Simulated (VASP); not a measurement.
# TaF4 (Pm-3m) in VASP: notebook

TaF4 is run at these levels: PBE; tasks: single point, relaxation of cell and atoms.

Program: VASP 6.6.1. These are calculated values, not measurements. Logs are shortened: lines on timing, memory, paths and dates and some standing lists are left out, and cuts for length are marked.

## Step 1: The cell of the first run

Symmetry: Pm-3m, No. 221, cubic system. The conventional cell has a = 3.977 Å, b = 3.977 Å, c = 3.977 Å, α = 90.00°, β = 90.00°, γ = 90.00°. Within 2.6 Å of Ta (site symmetry m-3m) lie 6 F at 1.99 Å. Within 3.7 Å of F (site symmetry m-3m) lie 12 F at 2.81 Å and 8 Ta at 3.44 Å. F (site symmetry 4/mmm) has 2 Ta at 1.99 Å within 2.6 Å.

The cell was built from a structure type or drawn by symmetry, and may not be a known phase.

## Step 2: Single point, PBE

INCAR

```
ALGO     = Normal         # electronic algorithm
EDIFF    = 1E-6           # SCF threshold, eV
ENCUT    = 600            # plane-wave cutoff, eV
GGA      = PE             # functional
GGA_COMPAT= F            
ISIF     = 2              # what is computed and relaxed
ISMEAR   = 0              # smearing method
LASPH    = T              # aspherical terms in the spheres
LCHARG   = T              # write CHGCAR
LELF     = T              # ELF
LREAL    = F              # projectors in reciprocal space
LVHAR    = T            
LWAVE    = F              # write WAVECAR
NBANDS   = 28             # bands
NELM     = 120            # most SCF steps
PREC     = Accurate       # precision mode
SIGMA    = 0.15           # smearing width, eV
```

KPOINTS

```
k-points
0
Gamma
  3 3 3
```

POSCAR

```
TaF4
1.0
    3.9767092989      0.0000000000      0.0000000000
    0.0000000000      3.9767092989      0.0000000000
    0.0000000000      0.0000000000      3.9767092989
Ta F
1 4
Direct
    0.5000000000      0.5000000000      0.5000000000
    0.0000000000      0.0000000000      0.0000000000
    0.5000000000      0.5000000000      0.0000000000
    0.5000000000      0.0000000000      0.5000000000
    0.0000000000      0.5000000000      0.5000000000
```

Potentials or basis: VASP PAW PBE potentials, release 64 (Ta_pv, F).

Run with:

```
> cat potpaw_PBE.64/Ta_pv/POTCAR potpaw_PBE.64/F/POTCAR > POTCAR
> mpirun -np 1 vasp_std > vasp.out
```

OUTCAR:

```text
EDIFF = 1E-6
   ENCUT = 600
   GGA = PE
   ISIF = 2
   ISMEAR = 0
   LASPH = T
   LREAL = F
   NELM = 120
   PREC = Accurate

 ion  position               nearest neighbor table
   1  0.500  0.500  0.500-   3 1.99   4 1.99   5 1.99   3 1.99   4 1.99   5 1.99
   2  0.000  0.000  0.000-
   3  0.500  0.500  0.000-   1 1.99   1 1.99
   4  0.500  0.000  0.500-   1 1.99   1 1.99
   5  0.000  0.500  0.500-   1 1.99   1 1.99

  LATTYP: Found a simple cubic cell.
 ALAT       =     3.9767092989

  Lattice vectors:

 A1 = (   3.9767092989,   0.0000000000,   0.0000000000)
 A2 = (   0.0000000000,   3.9767092989,   0.0000000000)
 A3 = (   0.0000000000,   0.0000000000,   3.9767092989)

Analysis of symmetry for initial positions (statically):
=====================================================================
 Subroutine PRICEL returns:
 Original cell was already a primitive cell.

 Routine SETGRP: Setting up the symmetry group for a
 simple cubic supercell.

 Subroutine GETGRP returns: Found 48 space group operations
 (whereof 48 operations were pure point group operations)
 out of a pool of 48 trial point group operations.

The static configuration has the point symmetry O_h .

Analysis of symmetry for dynamics (positions and initial velocities):
=====================================================================
 Subroutine PRICEL returns:
 Original cell was already a primitive cell.

 Routine SETGRP: Setting up the symmetry group for a
 simple cubic supercell.

 Subroutine GETGRP returns: Found 48 space group operations
 (whereof 48 operations were pure point group operations)
 out of a pool of 48 trial point group operations.

The dynamic configuration has the point symmetry O_h .

 Subroutine INISYM returns: Found 48 space group operations
 (whereof 48 operations are pure point group operations),
 and found     1 'primitive' translations

----------------------------------------------------------------------------------------

                                     Primitive cell

  volume of cell :      62.8885

  direct lattice vectors                    reciprocal lattice vectors
     3.976709299  0.000000000  0.000000000     0.251464194  0.000000000  0.000000000
     0.000000000  3.976709299  0.000000000     0.000000000  0.251464194  0.000000000
     0.000000000  0.000000000  3.976709299     0.000000000  0.000000000  0.251464194

[... 67 lines left out ...]
   NELM   =    120;   NELMIN=  2; NELMDL= -5     # of ELM steps
   EDIFF  = 0.1E-05   stopping-criterion for ELM
   LREAL  =      F    real-space projection
   EDIFFG = 0.1E-04   stopping-criterion for IOM
   NSW    =      0    number of steps for IOM
   IBRION =     -1    ionic relax: 0-MD 1-quasi-New 2-CG
   NFREE  =      0    steps in history (QN), initial steepest desc. (CG)
   ISIF   =      2    stress and relaxation
   ISYM   =      2    0-nonsym 1-usesym 2-fastsym
   POTIM  = 0.5000    time-step for ionic-motion
   TEBEG  =    0.0;   TEEND  =   0.0 temperature during run
   PSTRESS=    0.0 pullay stress
   NELECT =      39.0000    total number of electrons
   NUPDOWN=      -1.0000    fix difference up-down
   EMIN   =  10.00;   EMAX   =-10.00  energy-range for DOS
   EFERMI =   0.00;   METHOD = LEGACY
   ISMEAR =     0;   SIGMA  =   0.15  broadening in eV -4-tet -1-fermi 0-gaus
   EFERMI_NEDOS =   21; number of points for ismear=-14 and -15
   IALGO  =     38    algorithm
   IMIX   =      4    mixing-type and parameters
     AMIX     =   0.40;   BMIX     =  1.00
     AMIX_MAG =   1.60;   BMIX_MAG =  1.00
  volume/ion in A,a.u.               =      12.58        84.88
  Fermi-wavevector in a.u.,A,eV,Ry     =   1.396066  2.638182 26.517747  1.948999
  Thomas-Fermi vector in A             =   2.519456
   LORBIT       =      0    0 simple, 1 ext, 2 COOP (PROOUT), +10 PAW based schemes
   GGA     = PE    functional components
   LHFCALC =     F    Hartree Fock is set to
   AEXX    =    0.0000 exact exchange contribution
   IVDW    =     0    specifies the selected vdW correction
   LEPSILON=     F    determine dielectric tensor
   LRPA    =     F    only Hartree local field effects (RPA)
 non-spin polarized calculation
 Gauss-broadening in eV      SIGMA  =   0.15
  energy-cutoff  :      600.00
  volume of cell :       62.89
 maximum number of plane-waves:      2103
 NGX is ok and might be reduce to    32
   NGX = 15   NGY = 15   NGZ = 15

 number of electron      39.0000003 magnetization

 Free energy of the ion-electron system (eV)
  ---------------------------------------------------
  ext. energy  EPLUGINS =         0.00000000
  ---------------------------------------------------
  free energy    TOTEN  =       -31.34721159 eV

  energy without entropy =      -31.28924131  energy(sigma->0) =      -31.31822645

 E-fermi :   2.7337     XC(G=0): -10.0942

 val. band max:        1.7024301858   @ k =   0.3333   0.0000   0.0000
 cond. band min:       2.8448805530   @ k =   0.3333   0.3333   0.0000
 fundamental gap:      1.1424503672
 Fermi energy:         2.7336828826

 k-point     1 :       0.0000    0.0000    0.0000
  band No.  band energies     occupation
      1     -35.2933      2.00000
      2     -35.2933      2.00000
      3     -35.2933      2.00000
      4     -24.4725      2.00000
      5     -24.1819      2.00000
      6     -24.1819      2.00000
[... 113 lines left out ...]
     27      12.6061      0.00000
     28      12.8616      0.00000

------------------------ aborting loop because EDIFF is reached ----------------------------------------

  FORCE on cell =-STRESS in cart. coord.  units (eV):
  Direction    XX          YY          ZZ          XY          YZ          ZX
  --------------------------------------------------------------------------------------
  -------------------------------------------------------------------------------------
  Total       -0.0722827     -0.0722827     -0.0722827     -0.0000000     -0.0000000     -0.0000000
  in kB       -1.8415079     -1.8415079     -1.8415079     -0.0000000     -0.0000000     -0.0000000
  external PRESSURE =      -1.8415079 kB  Pullay stress =       0.0000000 kB

 VOLUME and BASIS-vectors are now :
 -----------------------------------------------------------------------------
  energy-cutoff  :      600.00
  volume of cell :       62.89
      direct lattice vectors                 reciprocal lattice vectors
     3.976709299  0.000000000  0.000000000     0.251464194  0.000000000  0.000000000
     0.000000000  3.976709299  0.000000000     0.000000000  0.251464194  0.000000000
     0.000000000  0.000000000  3.976709299     0.000000000  0.000000000  0.251464194

 POSITION                                       TOTAL-FORCE (eV/Angst)
 -----------------------------------------------------------------------------------
      1.98835      1.98835      1.98835         0.000000      0.000000      0.000000
      0.00000      0.00000      0.00000         0.000000      0.000000      0.000000
      1.98835      1.98835      0.00000         0.000000      0.000000      0.000000
      1.98835      0.00000      1.98835         0.000000      0.000000      0.000000
      0.00000      1.98835      1.98835         0.000000      0.000000      0.000000
 -----------------------------------------------------------------------------------
    total drift:                                0.000000     -0.000000     -0.000000

  FREE ENERGIE OF THE ION-ELECTRON SYSTEM (eV)
  ---------------------------------------------------
  free  energy   TOTEN  =       -31.3472115875 eV

  energy  without entropy=      -31.2892413071  energy(sigma->0) =      -31.31822645
```

stdout:

```text
POSCAR found type information on POSCAR TaF
 POSCAR found :  2 types and       5 ions
 scaLAPACK will be used
 LDA part: xc-table for (Slater+PW92), standard interpolation
 POSCAR, INCAR and KPOINTS ok, starting setup
 FFT: planning ... GRIDC
 FFT: planning ... GRID_SOFT
 FFT: planning ... GRID
 WAVECAR not read
 entering main loop
```

It took 6.5 s on 1 thread of AMD EPYC 9R45 (Zen 5), shared host; peak memory 0.14 GiB.

What came out:

```
Free energy            : -31.3472 eV
Pressure               : -0.2 GPa
Band gap on the k mesh : zero (an odd number of electrons rules out a gap without spin polarisation)
```

Caveat: the k points lie up to 0.53 Å⁻¹ apart, too coarse for converged energies and pressures of a metal; spin-orbit coupling is left out, which moves the levels of the heavy elements; an odd number of electrons without spin polarisation forces a metal; a magnetic or distorted state may lie lower.

[end of part 1 of 2]
